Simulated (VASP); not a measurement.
# SnTe (Fm-3m) in VASP: relaxation of cell and atoms with PBEsol

Aim: the relaxation of cell and atoms of SnTe with PBEsol.

All numbers are computed with VASP 6.6.1; they aren't measurements. Logs are shortened: lines on timing, memory, paths and dates and some standing lists are left out, and cuts for length are marked.

## 1. The cell of the first run

Symmetry: Fm-3m, No. 225, cubic system. Conventional cell: a = 6.300 Å, b = 6.300 Å, c = 6.300 Å, α = 90.00°, β = 90.00°, γ = 90.00°. Within 4.1 Å of Sn (site symmetry m-3m) lie 6 Te at 3.15 Å. Te (site symmetry m-3m) has 6 Sn at 3.15 Å within 4.1 Å.

## 2. Relaxation of cell and atoms, PBEsol

Input file INCAR:

```
PREC = Accurate
ENCUT = 500
EDIFF = 1E-7
ISMEAR = 0
SIGMA = 0.01
LREAL = F
LASPH = T
NELM = 120
ALGO = Normal
ISIF = 3
LWAVE = F
LCHARG = F
GGA = PS
IBRION = 2
NSW = 100
EDIFFG = -0.002
GGA_COMPAT = F
NELMIN = 4
```

Input file KPOINTS:

```
Automatic mesh
0
Gamma
  10 10 10
```

Input file POSCAR:

```
SnTe
1.0
    0.0000000000      3.1500000000      3.1500000000
    3.1500000000      0.0000000000      3.1500000000
    3.1500000000      3.1500000000      0.0000000000
Sn Te
1 1
Direct
    0.0000000000      0.0000000000      0.0000000000
    0.5000000000      0.5000000000      0.5000000000
```

Potentials or basis: VASP PAW PBE potentials, release 64 (Sn_d, Te).

Launch:

```sh
$ cat potpaw_PBE.64/Sn_d/POTCAR potpaw_PBE.64/Te/POTCAR > POTCAR
$ mpirun -np 1 vasp_std > vasp.out
```

OUTCAR:

```text
PREC = Accurate
   ENCUT = 500
   EDIFF = 1E-7
   ISMEAR = 0
   LREAL = F
   LASPH = T
   NELM = 120
   ISIF = 3
   GGA = PS
   IBRION = 2
   NSW = 100
   EDIFFG = -0.002
   NELMIN = 4

 ion  position               nearest neighbor table
   1  0.000  0.000  0.000-   2 3.15   2 3.15   2 3.15   2 3.15   2 3.15   2 3.15
   2  0.500  0.500  0.500-   1 3.15   1 3.15   1 3.15   1 3.15   1 3.15   1 3.15

  LATTYP: Found a face centered cubic cell.
 ALAT       =     6.3000000000

  Lattice vectors:

 A1 = (   0.0000000000,   3.1500000000,   3.1500000000)
 A2 = (   3.1500000000,   0.0000000000,   3.1500000000)
 A3 = (   3.1500000000,   3.1500000000,   0.0000000000)

Analysis of symmetry for initial positions (statically):
=====================================================================
 Subroutine PRICEL returns:
 Original cell was already a primitive cell.

 Routine SETGRP: Setting up the symmetry group for a
 face centered cubic supercell.

 Subroutine GETGRP returns: Found 48 space group operations
 (whereof 48 operations were pure point group operations)
 out of a pool of 48 trial point group operations.

The static configuration has the point symmetry O_h .

Analysis of symmetry for dynamics (positions and initial velocities):
=====================================================================
 Subroutine PRICEL returns:
 Original cell was already a primitive cell.

 Routine SETGRP: Setting up the symmetry group for a
 face centered cubic supercell.

 Subroutine GETGRP returns: Found 48 space group operations
 (whereof 48 operations were pure point group operations)
 out of a pool of 48 trial point group operations.

The dynamic configuration has the point symmetry O_h .

 Subroutine INISYM returns: Found 48 space group operations
 (whereof 48 operations are pure point group operations),
 and found     1 'primitive' translations

----------------------------------------------------------------------------------------

                                     Primitive cell

  volume of cell :      62.5117

  direct lattice vectors                    reciprocal lattice vectors
     0.000000000  3.150000000  3.150000000    -0.158730159  0.158730159  0.158730159
     3.150000000  0.000000000  3.150000000     0.158730159 -0.158730159  0.158730159
     3.150000000  3.150000000  0.000000000     0.158730159  0.158730159 -0.158730159

  length of vectors
     4.454772721  4.454772721  4.454772721     0.274928700  0.274928700  0.274928700

  position of ions in fractional coordinates (direct lattice)
     0.000000000  0.000000000  0.000000000
     0.500000000  0.500000000  0.500000000

  ion indices of the primitive-cell ions
   primitive index   ion index
                 1           1
                 2           2

----------------------------------------------------------------------------------------

 KPOINTS: Automatic mesh

Automatic generation of k-mesh.
 Grid dimensions read from file:
 generate k-points for:   10   10   10

 Generating k-lattice:

  Cartesian coordinates                     Fractional coordinates (reciprocal lattice)
    -0.015873016  0.015873016  0.015873016     0.100000000  0.000000000  0.000000000
     0.015873016 -0.015873016  0.015873016     0.000000000  0.100000000  0.000000000
     0.015873016  0.015873016 -0.015873016     0.000000000  0.000000000  0.100000000

  Length of vectors
     0.027492870  0.027492870  0.027492870

  Shift w.r.t. Gamma in fractional coordinates (k-lattice)
     0.000000000  0.000000000  0.000000000

 Subroutine IBZKPT returns following result:
 ===========================================

 Found     47 irreducible k-points:

 Following reciprocal coordinates:
            Coordinates               Weight
  0.000000  0.000000  0.000000      1.000000
  0.100000  0.000000  0.000000      8.000000
  0.200000  0.000000  0.000000      8.000000
  0.300000  0.000000  0.000000      8.000000
  0.400000  0.000000  0.000000      8.000000
  0.500000  0.000000  0.000000      4.000000
[... 16 lines left out ...]
  0.300000  0.300000  0.000000      6.000000
  0.400000  0.300000  0.000000     24.000000
 [... further k-points ...]
   k-points           NKPTS =     47   k-points in BZ     NKDIM =     47   number of bands    NBANDS=     14
   number of dos      NEDOS =    301   number of ions     NIONS =      2
   total plane-waves  NPLWV =  32768
   dimension x,y,z NGX =    32 NGY =   32 NGZ =   32
   dimension x,y,z NGXF=    64 NGYF=   64 NGZF=   64
   ions per type =               1   1
   NGX,Y,Z   is equivalent  to a cutoff of  11.94, 11.94, 11.94 a.u.
   NGXF,Y,Z  is equivalent  to a cutoff of  23.88, 23.88, 23.88 a.u.
 SYSTEM =  unknown system
   PREC   = accura    normal or accurate (medium, high low for compatibility)
   ISTART =      0    job   : 0-new  1-cont  2-samecut
   ICHARG =      2    charge: 1-file 2-atom 10-const
   ISPIN  =      1    spin polarized calculation?
   LNONCOLLINEAR =      F non collinear calculations
   LSORBIT =      F    spin-orbit coupling
   LASPH  =      T    aspherical Exc in radial PAW
   ENCUT  =  500.0 eV  36.75 Ry    6.06 a.u.   8.12  8.12  8.12*2*pi/ulx,y,z
   NELM   =    120;   NELMIN=  4; NELMDL= -5     # of ELM steps
   EDIFF  = 0.1E-06   stopping-criterion for ELM
   LREAL  =      F    real-space projection
   EDIFFG = -.2E-02   stopping-criterion for IOM
   NSW    =    100    number of steps for IOM
   IBRION =      2    ionic relax: 0-MD 1-quasi-New 2-CG
   NFREE  =      1    steps in history (QN), initial steepest desc. (CG)
   ISIF   =      3    stress and relaxation
   ISYM   =      2    0-nonsym 1-usesym 2-fastsym
   POTIM  = 0.5000    time-step for ionic-motion
   TEBEG  =    0.0;   TEEND  =   0.0 temperature during run
   PSTRESS=    0.0 pullay stress
   NELECT =      20.0000    total number of electrons
   NUPDOWN=      -1.0000    fix difference up-down
   EMIN   =  10.00;   EMAX   =-10.00  energy-range for DOS
   EFERMI =   0.00;   METHOD = LEGACY
   ISMEAR =     0;   SIGMA  =   0.01  broadening in eV -4-tet -1-fermi 0-gaus
   EFERMI_NEDOS =   21; number of points for ismear=-14 and -15
   IALGO  =     38    algorithm
   IMIX   =      4    mixing-type and parameters
     AMIX     =   0.40;   BMIX     =  1.00
     AMIX_MAG =   1.60;   BMIX_MAG =  1.00
  volume/ion in A,a.u.               =      31.26       210.93
  Fermi-wavevector in a.u.,A,eV,Ry     =   1.119690  2.115906 17.057687  1.253705
  Thomas-Fermi vector in A             =   2.256330
   LORBIT       =      0    0 simple, 1 ext, 2 COOP (PROOUT), +10 PAW based schemes
   GGA     = PS    functional components
   LHFCALC =     F    Hartree Fock is set to
   AEXX    =    0.0000 exact exchange contribution
   IVDW    =     0    specifies the selected vdW correction
   LEPSILON=     F    determine dielectric tensor
   LRPA    =     F    only Hartree local field effects (RPA)
 conjugate gradient relaxation of ions
 non-spin polarized calculation
 Gauss-broadening in eV      SIGMA  =   0.01
  energy-cutoff  :      500.00
  volume of cell :       62.51
 maximum number of plane-waves:      1604
   NGX = 17   NGY = 17   NGZ = 17

--------------------------------------- Ionic step        1  -------------------------------------------

 number of electron      20.0000011 magnetization

 Free energy of the ion-electron system (eV)
  ---------------------------------------------------
  ext. energy  EPLUGINS =         0.00000000
  ---------------------------------------------------
  free energy    TOTEN  =        -8.33872749 eV

  energy without entropy =       -8.33872749  energy(sigma->0) =       -8.33872749

------------------------ aborting loop because EDIFF is reached ----------------------------------------

  FORCE on cell =-STRESS in cart. coord.  units (eV):
  Direction    XX          YY          ZZ          XY          YZ          ZX
  --------------------------------------------------------------------------------------
  -------------------------------------------------------------------------------------
  Total       -0.1001466     -0.1001466     -0.1001466      0.0000000      0.0000000      0.0000000
  in kB       -2.5667582     -2.5667582     -2.5667582      0.0000000      0.0000000      0.0000000
  external PRESSURE =      -2.5667582 kB  Pullay stress =       0.0000000 kB

 VOLUME and BASIS-vectors are now :
 -----------------------------------------------------------------------------
  energy-cutoff  :      500.00
  volume of cell :       62.51
      direct lattice vectors                 reciprocal lattice vectors
     0.000000000  3.150000000  3.150000000    -0.158730159  0.158730159  0.158730159
     3.150000000  0.000000000  3.150000000     0.158730159 -0.158730159  0.158730159
     3.150000000  3.150000000  0.000000000     0.158730159  0.158730159 -0.158730159
[... 37 lines left out ...]
 POSITION                                       TOTAL-FORCE (eV/Angst)
 -----------------------------------------------------------------------------------
      3.14239      3.14239      0.00000         0.000000      0.000000      0.000000
      3.14239      3.14239      3.14239         0.000000     -0.000000     -0.000000
 -----------------------------------------------------------------------------------
    total drift:                                0.000000     -0.000000     -0.000000

  FREE ENERGIE OF THE ION-ELECTRON SYSTEM (eV)
  ---------------------------------------------------
  free  energy   TOTEN  =        -8.3389738086 eV

  energy  without entropy=       -8.3389738086  energy(sigma->0) =       -8.33897381

--------------------------------------- Ionic step        3  -------------------------------------------

 number of electron      20.0000012 magnetization

 Free energy of the ion-electron system (eV)
  ---------------------------------------------------
  ext. energy  EPLUGINS =         0.00000000
  ---------------------------------------------------
  free energy    TOTEN  =        -8.33900291 eV

  energy without entropy =       -8.33900291  energy(sigma->0) =       -8.33900291

 E-fermi :   6.8741     XC(G=0):  -9.6810

 val. band max:        6.8283034290   @ k =   0.5000   0.0000   0.0000
 cond. band min:       6.9890155150   @ k =   0.5000   0.0000   0.0000
 fundamental gap:      0.1607120860
 Fermi energy:         6.8741407816

 k-point     1 :       0.0000    0.0000    0.0000
  band No.  band energies     occupation
      1     -14.9023      2.00000
      2     -14.9023      2.00000
      3     -14.8950      2.00000
      4     -14.8950      2.00000
      5     -14.8950      2.00000
      6      -5.9837      2.00000
      7       2.1963      2.00000
      8       4.7339      2.00000
      9       4.7339      2.00000
     10       4.7339      2.00000
     11      10.2288      0.00000
     12      10.2288      0.00000
     13      10.2288      0.00000
     14      11.5877      0.00000

 k-point     2 :       0.1000    0.0000    0.0000
  band No.  band energies     occupation
      1     -14.9026      2.00000
      2     -14.9026      2.00000
      3     -14.8948      2.00000
      4     -14.8944      2.00000
      5     -14.8944      2.00000
      6      -5.8980      2.00000
      7       1.7024      2.00000
      8       4.7480      2.00000
      9       4.7480      2.00000
     10       5.0874      2.00000
[... 362 lines left out ...]
 k-point    24 :       0.4000    0.3000    0.0000
  band No.  band energies     occupation
      1     -14.9158      2.00000
      2     -14.8991      2.00000
      3     -14.8976      2.00000
      4     -14.8864      2.00000
      5     -14.8860      2.00000
      6      -4.7743      2.00000
      7      -0.0462      2.00000
      8       2.8710      2.00000
      9       3.4545      2.00000
     10       3.6655      2.00000
     11       9.4996      0.00000
     12      10.7422      0.00000
     13      10.8507      0.00000
     14      11.2332      0.00000

 [... further k-points ...]
[... 5 lines left out ...]
  --------------------------------------------------------------------------------------
  -------------------------------------------------------------------------------------
  Total        0.0002207      0.0002207      0.0002207      0.0000000     -0.0000000     -0.0000000
  in kB        0.0056885      0.0056885      0.0056885      0.0000000     -0.0000000     -0.0000000
  external PRESSURE =       0.0056885 kB  Pullay stress =       0.0000000 kB

 VOLUME and BASIS-vectors are now :
 -----------------------------------------------------------------------------
  energy-cutoff  :      500.00
  volume of cell :       62.17
      direct lattice vectors                 reciprocal lattice vectors
     0.000000000  3.144254090  3.144254090    -0.159020227  0.159020227  0.159020227
     3.144254090  0.000000000  3.144254090     0.159020227 -0.159020227  0.159020227
     3.144254090  3.144254090  0.000000000     0.159020227  0.159020227 -0.159020227

 POSITION                                       TOTAL-FORCE (eV/Angst)
 -----------------------------------------------------------------------------------
      0.00000      0.00000      0.00000         0.000000      0.000000     -0.000000
      3.14425      3.14425      3.14425         0.000000      0.000000      0.000000
 -----------------------------------------------------------------------------------
    total drift:                                0.000000     -0.000000     -0.000000

  FREE ENERGIE OF THE ION-ELECTRON SYSTEM (eV)
  ---------------------------------------------------
  free  energy   TOTEN  =        -8.3390029133 eV

  energy  without entropy=       -8.3390029133  energy(sigma->0) =       -8.33900291

 reached required accuracy - stopping structural energy minimisation
```

It took 91 s on 1 thread of Intel Xeon 8481C, shared host; peak memory 0.21 GiB.

What came out:

```yaml
Free_energy: -8.3390 eV
Relaxed_volume: 31.09 Å³/atom
Relaxed_cell: a = 4.447 Å, b = 4.447 Å, c = 4.447 Å, α = 60.00°, β = 60.00°, γ = 60.00°
Space_group_after_relaxing_to_0.1_Å: Fm-3m (No. 225)
Energy_gained_by_relaxing: 0.1 meV/atom
Ionic_steps: 3
Pressure_after_relaxing: 0.0 GPa
Band_gap_on_the_k_mesh: 0.16 eV
```

The path:
```csv
step,energy change (eV),largest force (eV/Å),pressure (GPa),volume (Å³)
1,0.0000,0.0000,-0.26,62.51
2,-0.0002,0.0000,0.09,62.06
3,-0.0003,0.0000,0.00,62.17
```

Final structure:
```
Sn Te
1.0
     0.00000    3.14425    3.14425
     3.14425    0.00000    3.14425
     3.14425    3.14425    0.00000
Sn Te
1 1
Direct
  0.00000 0.00000 0.00000
  0.50000 0.50000 0.50000
```

Caveat: semilocal functionals underestimate gaps, and a narrow one can read as zero; the PAW data sets were made with another functional, which shifts forces and pressure a little; spin-orbit coupling is left out, which moves the levels of the heavy elements. A k mesh can miss the band edges.
